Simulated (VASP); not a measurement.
Here is a VASP 6.6.1 calculation.

The input INCAR:

```
SYSTEM = H2C18O
  PREC = Accurate
  ENCUT = 1000
  EDIFF = 1E-6
  ISMEAR = 0
  SIGMA = 0.05
  LREAL = Auto
  LASPH = .True.
  NELM = 120
  ALGO = Normal
  ISIF = 2
  LWAVE = .False.
  LCHARG = .False.
  GGA = CA
  NBANDS = 56
  GGA_COMPAT = .False.
  NELMDL = -8
```

The input KPOINTS:

```
regular mesh
0
Gamma
  2 2 1
  0 0 0
```

Contents of POSCAR:

```
H2C18O
1.0
    7.3980000000      0.0000000000      0.0000000000
   -3.6990000000      6.4068560000      0.0000000000
    0.0000000000      0.0000000000     13.0000000000
C O H
18 1 2
Direct
   -0.0034539363      0.0053297592      0.0536947692
    0.2209645293      0.1174997534      0.0538454615
   -0.0028156615      0.3409801937      0.0539360769
    0.2201154988      0.4524023952      0.0539305385
   -0.0011406827      0.6734818139      0.0536190769
    0.2184363521      0.7833536449      0.0538127692
    0.3305738640      0.0075124211      0.0538839231
    0.5534252522      0.1190473143      0.0539373077
    0.3322673149      0.3403664762      0.0539014615
    0.5518207708      0.4500648992      0.0538042308
    0.3298997570      0.6719990273      0.0539281538
    0.5540230304      0.7839776639      0.0538069231
    0.6654324094      0.0069010448      0.0539133846
    0.8849879441      0.1168504490      0.0539017692
    0.6632300218      0.3386484728      0.0538630000
    0.8873182149      0.4506886061      0.0538251538
    0.6637176937      0.6741139492      0.0536000769
    0.8865719969      0.7853775705      0.0532907692
    0.9315060977      0.8502792946      0.2877990000
    0.9555132495      0.9211568045      0.2217180769
    0.9819348909      0.9605169837      0.3389119231
```

Potentials or basis: VASP PAW LDA potentials, release 64 (C_h, O_h, H_h).

Command:

```bash
$ cat potpaw_LDA.64/C_h/POTCAR potpaw_LDA.64/O_h/POTCAR potpaw_LDA.64/H_h/POTCAR > POTCAR
$ mpirun -np 1 vasp_std > vasp.out
```

Predict the largest force.

0.077 eV/Å.

Estimate the band gap on the k mesh.

0.19 eV.

Forces on the atoms (eV/Å):
```
C    0.011  0.002  0.001
C   -0.001 -0.006  0.000
C    0.006  0.003  0.000
C   -0.009 -0.001  0.000
C   -0.001  0.004  0.000
C   -0.003 -0.001  0.000
C   -0.003  0.000  0.000
C    0.000 -0.005  0.000
C    0.001 -0.003  0.000
C    0.008  0.000  0.000
C   -0.002  0.002  0.000
C   -0.010  0.004  0.000
C   -0.010 -0.003  0.000
C    0.003  0.007  0.000
C   -0.008  0.005  0.000
C    0.002  0.005  0.000
C    0.006 -0.010  0.000
C    0.010 -0.004  0.000
O    0.008 -0.076  0.011
H   -0.005  0.028 -0.068
H   -0.002  0.048  0.054
```

Caveat: the k points lie up to 0.49 Å⁻¹ apart; there is no dipole correction, which matters where the two faces differ.

Timing: the LDA single point behind this (21 atoms in its input) took 19 min of wall time on one MPI rank of Intel Xeon Platinum 8488C (Sapphire Rapids). The host was shared with other jobs.
